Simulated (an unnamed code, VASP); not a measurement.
# Two plane-wave programs on Ti3Al5

```xyz
8
Lattice="3.8983 0.0000 0.0000 0.0000 3.8983 0.0000 0.0000 0.0000 8.3249" Properties=species:S:1:pos:R:3 pbc="T T T"
Ti    0.0000    0.0000    4.1762
Ti    1.9491    1.9491    0.1127
Ti    1.9491    1.9491    4.0125
Al    0.0000    1.9491    2.1071
Al    0.0000    1.9491    6.2474
Al    1.9491    0.0000    2.1071
Al    1.9491    0.0000    6.2474
Al    0.0000    0.0000   -0.0171
```

Change from the starting cell: mode 4 (130.2 1/cm) frozen in, largest displacement -0.150 Å.

Alike in both runs: task single point; functional r2SCAN; k mesh 10 × 10 × 6; occupations gaussian, width 0.15 eV; no spin polarisation.

```csv
,VASP,unnamed code
version,VASP 6.6.1,unnamed code
potentials or method,"VASP PAW PBE potentials, release 64 (Ti_sv, Al)","scalar-relativistic, plane waves, PAW"
plane-wave cutoff (eV),520,500
valence electrons in the cell,51,51
```

```csv
,VASP,unnamed code,unnamed code less VASP
gap on the k mesh at the Fermi level (eV),none,none,-
pressure (GPa),0.3,0.3,-0.02
"traceless stress, the component that is largest in VASP (GPa)",-0.18,-0.17,+0.008
rms of the force components (eV/Å),0.165,0.163,-0.0016
```

VASP's potentials were made for PBE, not for r2SCAN. Atom by atom the forces differ by 0.005 eV/Å (rms over components). A gap of «none» marks a metal or a gap that the smearing closes.

How long it took:

|  | VASP | unnamed code |
| --- | --- | --- |
| wall time | not given | 16 s |
| run on | 1 core | 2 threads |
| processor | Intel Xeon 6975P-C (Granite Rapids) | Intel Xeon 6975P-C (Granite Rapids) |
| launch command | `mpirun -np 1 vasp_std > vasp.out` | `dft run input.yaml --threads 2 --pin off --max-ram 5120MiB --backend cpu --events-out ev --progress --plain --runs-dir out` |

Each run was timed once on a shared host, so it is rough. A run may also have computed things that aren't shown. The unnamed code was a development build. These times show the scale of the cost.
